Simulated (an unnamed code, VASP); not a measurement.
# SiB in VASP and in the unnamed code

```
Si B
1.0
     2.73080    0.00000    0.00000
     0.00000    2.73080    0.00000
     0.00000    0.00000    2.73080
Si B
1 1
Direct
  0.00000 0.00000 0.00000
  0.50000 0.50000 0.50000
```

Change from the starting cell: species swapped into the HfTc type (Pm-3m, No. 221).

Alike in both runs: functional PBE; k mesh 7 × 7 × 7; occupations gaussian, width 0.2 eV; no spin polarisation.

The unnamed code relaxed the structure, and its values are those at the end. VASP's run is a single point on that final structure, the one shown.

```csv
,VASP,unnamed code
version,VASP 6.6.1,unnamed code
potentials or method,"VASP PAW PBE potentials, release 64 (Si, B)","scalar-relativistic, plane waves, PAW"
plane-wave cutoff (eV),500,420
valence electrons in the cell,7,7
```

```tsv
	VASP	unnamed code	unnamed code less VASP
gap on the k mesh at the Fermi level (eV)	none	none	-
pressure (GPa)	0.1	0.2	+0.05
```

A gap of «none» marks a metal or a gap that the smearing closes.

How long it took:

- unnamed code: 1.6 s of wall time on 1 thread of an Intel Xeon Platinum 8375C (Ice Lake), started by `dft run input.yaml --threads 1 --pin off --max-ram 2560MiB --backend cpu --events-out ev --progress --plain --runs-dir out`.

Each run was timed once on a shared host, so it is rough. The unnamed code's time covers its whole relaxation, of 4 steps. The unnamed code was a development build.
